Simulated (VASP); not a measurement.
CrO2, 6 atoms in the cell. It takes space group P4_2/mnm (No. 136, tetragonal). The conventional cell has a = 4.471 Å, b = 4.471 Å, c = 2.995 Å, α = 90.00°, β = 90.00°, γ = 90.00°. Within 2.6 Å of Cr (site symmetry mmm) lie 6 O at 1.93 to 1.94 Å. O (site symmetry m2m) has 3 Cr at 1.93 to 1.94 Å and 1 O at 2.47 Å within 2.6 Å. 

* Program: VASP 6.6.1
* Task: single point
* Functional: LDA
* Potentials or basis: VASP PAW LDA potentials, release 64 (Cr_pv, O)
* Cutoff: 520 eV
* k mesh: 6 × 6 × 9
* Occupations: fermi-dirac, width 0.1 eV
* Spin: collinear spin, ferromagnetic start
* Starting moments: [3.0, 3.0, 0.0, 0.0, 0.0, 0.0] μB
* Hubbard terms: Cr d U = 3.0 eV
* Dipole correction: no
* Further INCAR settings: ALGO = Normal; EDIFF = 1e-06; NBANDS = 37

Potentials or basis: VASP PAW LDA potentials, release 64 (Cr_pv, O).

Command:

```bash
$ cat potpaw_LDA.64/Cr_pv/POTCAR potpaw_LDA.64/O/POTCAR > POTCAR
$ mpirun -np 1 vasp_std > vasp.out
```

Hardware: 1 thread of AMD EPYC 7R43 64-Core Processor (Zen 3), on a shared host.

Question: Estimate the wall time of this run.

Answer: Run time: 4.1 min on 1 thread of AMD EPYC 7R43 64-Core Processor (Zen 3), on a shared host, peak memory 0.22 GiB. Counts: scf iterations 16, k points 50.
